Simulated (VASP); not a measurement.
# Ti (P6_3/mmc) in VASP: a series of runs

The runs below take Ti through single point, with PBEsol.

Everything below comes from runs of VASP 6.6.1. Logs are shortened: lines on timing, memory, paths and dates and some standing lists are left out, and cuts for length are marked.

## (1) The cell of the first run

The structure is hexagonal, space group P6_3/mmc (No. 194). Conventional cell: a = 2.902 Å, b = 2.902 Å, c = 4.591 Å, α = 90.00°, β = 90.00°, γ = 120.00°. Within 3.7 Å of Ti (site symmetry -6m2) lie 12 Ti at 2.84 to 2.90 Å.

## (2) Single point, PBEsol

The input, INCAR:

```
SYSTEM = Ti
PREC     = Accurate       ! precision mode
ENCUT    = 520            ! plane-wave cutoff, eV
EDIFF    = 1E-7           ! SCF threshold, eV
ISMEAR   = -1             ! smearing method
SIGMA    = 0.08           ! smearing width, eV
LREAL    = .FALSE.        ! projectors in reciprocal space
LASPH    = .TRUE.         ! aspherical terms in the spheres
NELM     = 100            ! most SCF steps
ALGO     = Normal         ! electronic algorithm
ISIF     = 2              ! what is computed and relaxed
LWAVE    = .FALSE.        ! write WAVECAR
LCHARG   = .FALSE.        ! write CHGCAR
GGA      = PS             ! functional
NBANDS   = 19             ! bands
```

The input, KPOINTS:

```
regular mesh
0
G
  13 13 7
  0 0 0
```

The input, POSCAR:

```
Ti
1.0
    1.4508086568     -2.5128743056      0.0000000000
    1.4508086568      2.5128743056      0.0000000000
    0.0000000000      0.0000000000      4.5908091657
Ti
2
Direct
    0.6666666670      0.3333333330      0.2500000000
    0.3333333330      0.6666666670      0.7500000000
```

Potentials or basis: VASP PAW PBE potentials, release 64 (Ti_sv).

Started as:

```bash
$ cat potpaw_PBE.64/Ti_sv/POTCAR > POTCAR
$ mpirun -np 1 vasp_std > vasp.out
```

OUTCAR:

```text
SYSTEM = Ti
   PREC = Accurate
   ENCUT = 520
   EDIFF = 1E-7
   ISMEAR = -1
   LREAL = .FALSE.
   LASPH = .TRUE.
   NELM = 100
   ISIF = 2
   GGA = PS

 ion  position               nearest neighbor table
   1  0.667  0.333  0.250-   2 2.84   2 2.84   2 2.84   2 2.84   2 2.84   2 2.84
   2  0.333  0.667  0.750-   1 2.84   1 2.84   1 2.84   1 2.84   1 2.84   1 2.84

  LATTYP: Found a hexagonal cell.
 ALAT       =     2.9016173136
 C/A-ratio  =     1.5821552843

  Lattice vectors:

 A1 = (   1.4508086568,  -2.5128743056,   0.0000000000)
 A2 = (   1.4508086568,   2.5128743056,   0.0000000000)
 A3 = (   0.0000000000,   0.0000000000,   4.5908091657)

Analysis of symmetry for initial positions (statically):
=====================================================================
 Subroutine PRICEL returns:
 Original cell was already a primitive cell.

 Routine SETGRP: Setting up the symmetry group for a
 hexagonal supercell.

 Subroutine GETGRP returns: Found 24 space group operations
 (whereof 12 operations were pure point group operations)
 out of a pool of 24 trial point group operations.

The static configuration has the point symmetry D_3d.
 The point group associated with its full space group is D_6h.

Analysis of symmetry for dynamics (positions and initial velocities):
=====================================================================
 Subroutine PRICEL returns:
 Original cell was already a primitive cell.

 Routine SETGRP: Setting up the symmetry group for a
 hexagonal supercell.

 Subroutine GETGRP returns: Found 24 space group operations
 (whereof 12 operations were pure point group operations)
 out of a pool of 24 trial point group operations.

The dynamic configuration has the point symmetry D_3d.
 The point group associated with its full space group is D_6h.

 Subroutine INISYM returns: Found 24 space group operations
 (whereof 12 operations are pure point group operations),
 and found     1 'primitive' translations

----------------------------------------------------------------------------------------

                                     Primitive cell

  volume of cell :      33.4734

  direct lattice vectors                    reciprocal lattice vectors
     1.450808657 -2.512874306  0.000000000     0.344635385 -0.198975332  0.000000000
[... 76 lines left out ...]
 SYSTEM =  Ti
   PREC   = accura    normal or accurate (medium, high low for compatibility)
   ISTART =      0    job   : 0-new  1-cont  2-samecut
   ICHARG =      2    charge: 1-file 2-atom 10-const
   ISPIN  =      1    spin polarized calculation?
   LNONCOLLINEAR =      F non collinear calculations
   LSORBIT =      F    spin-orbit coupling
   LASPH  =      T    aspherical Exc in radial PAW
   ENCUT  =  520.0 eV  38.22 Ry    6.18 a.u.   5.40  5.40  8.54*2*pi/ulx,y,z
   NELM   =    100;   NELMIN=  2; NELMDL= -5     # of ELM steps
   EDIFF  = 0.1E-06   stopping-criterion for ELM
   LREAL  =      F    real-space projection
   EDIFFG = 0.1E-05   stopping-criterion for IOM
   NSW    =      0    number of steps for IOM
   IBRION =     -1    ionic relax: 0-MD 1-quasi-New 2-CG
   NFREE  =      0    steps in history (QN), initial steepest desc. (CG)
   ISIF   =      2    stress and relaxation
   ISYM   =      2    0-nonsym 1-usesym 2-fastsym
   POTIM  = 0.5000    time-step for ionic-motion
   TEBEG  =    0.0;   TEEND  =   0.0 temperature during run
   PSTRESS=    0.0 pullay stress
   NELECT =      24.0000    total number of electrons
   NUPDOWN=      -1.0000    fix difference up-down
   EMIN   =  10.00;   EMAX   =-10.00  energy-range for DOS
   EFERMI =   0.00;   METHOD = LEGACY
   ISMEAR =    -1;   SIGMA  =   0.08  broadening in eV -4-tet -1-fermi 0-gaus
   EFERMI_NEDOS =   21; number of points for ismear=-14 and -15
   IALGO  =     38    algorithm
   IMIX   =      4    mixing-type and parameters
     AMIX     =   0.40;   BMIX     =  1.00
     AMIX_MAG =   1.60;   BMIX_MAG =  1.00
  volume/ion in A,a.u.               =      16.74       112.94
  Fermi-wavevector in a.u.,A,eV,Ry     =   1.465250  2.768922 29.211149  2.146959
  Thomas-Fermi vector in A             =   2.581130
   LORBIT       =      0    0 simple, 1 ext, 2 COOP (PROOUT), +10 PAW based schemes
   GGA     = PS    functional components
   LHFCALC =     F    Hartree Fock is set to
   AEXX    =    0.0000 exact exchange contribution
   IVDW    =     0    specifies the selected vdW correction
   LEPSILON=     F    determine dielectric tensor
   LRPA    =     F    only Hartree local field effects (RPA)
 non-spin polarized calculation
  energy-cutoff  :      520.00
  volume of cell :       33.47
 maximum number of plane-waves:       929
 NGX is ok and might be reduce to    24

 number of electron      23.9999999 magnetization

 Free energy of the ion-electron system (eV)
  ---------------------------------------------------
  ext. energy  EPLUGINS =         0.00000000
  ---------------------------------------------------
  free energy    TOTEN  =       -16.70044631 eV

  energy without entropy =      -16.65376154  energy(sigma->0) =      -16.67710392

 E-fermi :   8.5947     XC(G=0): -11.8133

 val. band max:        8.5794724974   @ k =   0.3846   0.2308   0.2857
 cond. band min:       8.5984098904   @ k =   0.0769   0.0769   0.4286
 fundamental gap:      0.0189373930
 Fermi energy:         8.5946737690

 k-point     1 :       0.0000    0.0000    0.0000
  band No.  band energies     occupation
      1     -47.9590      2.00000
      2     -47.7962      2.00000
      3     -24.6940      2.00000
      4     -23.9688      2.00000
      5     -23.9688      2.00000
      6     -23.8822      2.00000
[... 505 lines left out ...]
      6     -23.9997      2.00000
[... 11 lines left out ...]
     18      10.4741      0.00000
     19      12.0593      0.00000

 [... further k-points ...]
[... 5 lines left out ...]
  --------------------------------------------------------------------------------------
  -------------------------------------------------------------------------------------
  Total       -0.0697763     -0.0697763     -0.0420345      0.0000000      0.0000000      0.0000000
  in kB       -3.3397860     -3.3397860     -2.0119463      0.0000000      0.0000000      0.0000000
  external PRESSURE =      -2.8971728 kB  Pullay stress =       0.0000000 kB

 VOLUME and BASIS-vectors are now :
 -----------------------------------------------------------------------------
  energy-cutoff  :      520.00
  volume of cell :       33.47
      direct lattice vectors                 reciprocal lattice vectors
     1.450808657 -2.512874306  0.000000000     0.344635385 -0.198975332  0.000000000
     1.450808657  2.512874306  0.000000000     0.344635385  0.198975332  0.000000000
     0.000000000  0.000000000  4.590809166     0.000000000  0.000000000  0.217826523

 POSITION                                       TOTAL-FORCE (eV/Angst)
 -----------------------------------------------------------------------------------
      1.45081     -0.83762      1.14770        -0.000000     -0.000000      0.000000
      1.45081      0.83762      3.44311         0.000000      0.000000      0.000000
 -----------------------------------------------------------------------------------
    total drift:                                0.000000      0.000001     -0.000000

  FREE ENERGIE OF THE ION-ELECTRON SYSTEM (eV)
  ---------------------------------------------------
  free  energy   TOTEN  =       -16.7004463053 eV

  energy  without entropy=      -16.6537615419  energy(sigma->0) =      -16.67710392
```

It took 42 s on 1 thread of Intel Xeon Platinum 8259CL at 2.50GHz (Skylake/Cascade Lake), shared host; peak memory 0.18 GiB.

What came out:

```yaml
Free_energy: -16.7004 eV
Pressure: -0.3 GPa
Band_gap_on_the_k_mesh: zero (bands 12 and 13 overlap by 1.13 eV)
```

Stress tensor (GPa, compression positive):
```
-0.33  0.00  0.00
 0.00 -0.33  0.00
 0.00  0.00 -0.20
```

Levels at points of the mesh, in eV from the Fermi level:
```
           k point  band 10  band 11  band 12  band 13  band 14  band 15
(0.00, 0.00, 0.00)    -2.78     0.80     0.80     0.91     0.94     1.33
```

Caveat: the PAW data sets were made with another functional, which shifts forces and pressure a little.

## (3) Single point, PBEsol

The input, INCAR:

```
  PREC = Accurate
  ENCUT = 520
  EDIFF = 1E-6
  ISMEAR = -1
  SIGMA = 0.08
  LREAL = F
  LASPH = T
  NELM = 60
  ALGO = Normal
  ISIF = 2
  LWAVE = F
  LCHARG = T
  GGA = PS
  LELF = T
  LVHAR = T
  NBANDS = 19
```

The input, KPOINTS:

```
Automatic mesh
0
Gamma
  13 13 7
```

POSCAR is that of step 2.

Potentials or basis: VASP PAW PBE potentials, release 64 (Ti_sv).

Started as:

```bash
$ cat potpaw_PBE.64/Ti_sv/POTCAR > POTCAR
$ mpirun -np 1 vasp_std > vasp.out
```

OUTCAR:

```text
PREC = Accurate
   ENCUT = 520
   EDIFF = 1E-6
   ISMEAR = -1
   LREAL = F
   LASPH = T
   NELM = 60
   ISIF = 2
   GGA = PS

 ion  position               nearest neighbor table
   1  0.667  0.333  0.250-   2 2.84   2 2.84   2 2.84   2 2.84   2 2.84   2 2.84
   2  0.333  0.667  0.750-   1 2.84   1 2.84   1 2.84   1 2.84   1 2.84   1 2.84

  LATTYP: Found a hexagonal cell.
 ALAT       =     2.9016173136
 C/A-ratio  =     1.5821552843

  Lattice vectors:

 A1 = (   1.4508086568,  -2.5128743056,   0.0000000000)
 A2 = (   1.4508086568,   2.5128743056,   0.0000000000)
 A3 = (   0.0000000000,   0.0000000000,   4.5908091657)

Analysis of symmetry for initial positions (statically):
=====================================================================
 Subroutine PRICEL returns:
 Original cell was already a primitive cell.

 Routine SETGRP: Setting up the symmetry group for a
 hexagonal supercell.

 Subroutine GETGRP returns: Found 24 space group operations
 (whereof 12 operations were pure point group operations)
 out of a pool of 24 trial point group operations.

[... 154 lines left out ...]
 number of electron      23.9999999 magnetization

 Free energy of the ion-electron system (eV)
  ---------------------------------------------------
  ext. energy  EPLUGINS =         0.00000000
  ---------------------------------------------------
  free energy    TOTEN  =       -16.70044622 eV

  energy without entropy =      -16.65376138  energy(sigma->0) =      -16.67710380

 E-fermi :   8.5946     XC(G=0): -11.8132

 val. band max:        8.5794293256   @ k =   0.3846   0.2308   0.2857
 cond. band min:       8.5983627564   @ k =   0.0769   0.0769   0.4286
 fundamental gap:      0.0189334308
 Fermi energy:         8.5946282657

 k-point     1 :       0.0000    0.0000    0.0000
  band No.  band energies     occupation
      1     -47.9591      2.00000
      2     -47.7963      2.00000
      3     -24.6941      2.00000
      4     -23.9688      2.00000
      5     -23.9688      2.00000
      6     -23.8823      2.00000
[... 505 lines left out ...]
      6     -23.9997      2.00000
[... 11 lines left out ...]
     18      10.4741      0.00000
     19      12.0592      0.00000

 [... further k-points ...]
[... 5 lines left out ...]
  --------------------------------------------------------------------------------------
  -------------------------------------------------------------------------------------
  Total       -0.0608426     -0.0608426     -0.0336084      0.0000000     -0.0000000     -0.0000000
  in kB       -2.9121823     -2.9121823     -1.6086377      0.0000000     -0.0000000     -0.0000000
  external PRESSURE =      -2.4776675 kB  Pullay stress =       0.0000000 kB

 VOLUME and BASIS-vectors are now :
 -----------------------------------------------------------------------------
  energy-cutoff  :      520.00
  volume of cell :       33.47
      direct lattice vectors                 reciprocal lattice vectors
     1.450808657 -2.512874306  0.000000000     0.344635385 -0.198975332  0.000000000
     1.450808657  2.512874306  0.000000000     0.344635385  0.198975332  0.000000000
     0.000000000  0.000000000  4.590809166     0.000000000  0.000000000  0.217826523

 POSITION                                       TOTAL-FORCE (eV/Angst)
 -----------------------------------------------------------------------------------
      1.45081     -0.83762      1.14770         0.000000     -0.000000      0.000000
      1.45081      0.83762      3.44311        -0.000000      0.000000      0.000000
 -----------------------------------------------------------------------------------
    total drift:                                0.000000      0.000001     -0.000000

  FREE ENERGIE OF THE ION-ELECTRON SYSTEM (eV)
  ---------------------------------------------------
  free  energy   TOTEN  =       -16.7004462201 eV

  energy  without entropy=      -16.6537613759  energy(sigma->0) =      -16.67710380
```

OSZICAR:

```text
N       E                     dE             d eps       ncg     rms          rms(c)
DAV:   1     0.261257018089E+03    0.26126E+03   -0.13070E+04  3200   0.159E+03
DAV:   2     0.112765425077E+02   -0.24998E+03   -0.24596E+03  3284   0.442E+02
DAV:   3    -0.176579432315E+02   -0.28934E+02   -0.28500E+02  5936   0.123E+02
DAV:   4    -0.188802928338E+02   -0.12223E+01   -0.12206E+01  3724   0.261E+01
DAV:   5    -0.189340972797E+02   -0.53804E-01   -0.53800E-01  4683   0.400E+00    0.129E+01
DAV:   6    -0.167074388311E+02    0.22267E+01   -0.77547E+00  3711   0.283E+01    0.317E+00
DAV:   7    -0.166809321054E+02    0.26507E-01   -0.80616E-01  4840   0.651E+00    0.212E+00
DAV:   8    -0.167083420367E+02   -0.27410E-01   -0.21737E-01  3439   0.545E+00    0.751E-01
DAV:   9    -0.166998478216E+02    0.84942E-02   -0.46995E-02  3567   0.225E+00    0.767E-02
DAV:  10    -0.167004163420E+02   -0.56852E-03   -0.39764E-03  4615   0.353E-01    0.893E-02
DAV:  11    -0.167004578119E+02   -0.41470E-04   -0.12430E-04  3982   0.794E-02    0.455E-02
DAV:  12    -0.167004462326E+02    0.11579E-04   -0.46906E-05  3391   0.624E-02    0.469E-03
DAV:  13    -0.167004462201E+02    0.12500E-07   -0.16833E-06  2396   0.117E-02
   1 F= -.16700446E+02 E0= -.16677104E+02  d E =-.466848E-01
```

Wall time 41 s (1 thread of Intel Xeon Platinum 8259CL at 2.50GHz (Skylake/Cascade Lake), shared host); peak memory 0.18 GiB.

What came out:

```
Free energy            : -16.7004 eV
Pressure               : -0.2 GPa
Band gap on the k mesh : zero (bands 12 and 13 overlap by 1.13 eV)
```

Levels at points of the mesh, in eV from the Fermi level:
| k point | band 8 | band 9 | band 10 | band 11 | band 12 | band 13 | band 14 | band 15 | band 16 | band 17 |
| --- | --- | --- | --- | --- | --- | --- | --- | --- | --- | --- |
| (0.00, 0.00, 0.00) | -32.45 | -6.29 | -2.78 | 0.80 | 0.80 | 0.91 | 0.94 | 1.33 | 1.33 | 1.69 |

Caveat: the PAW data sets were made with another functional, which shifts forces and pressure a little.
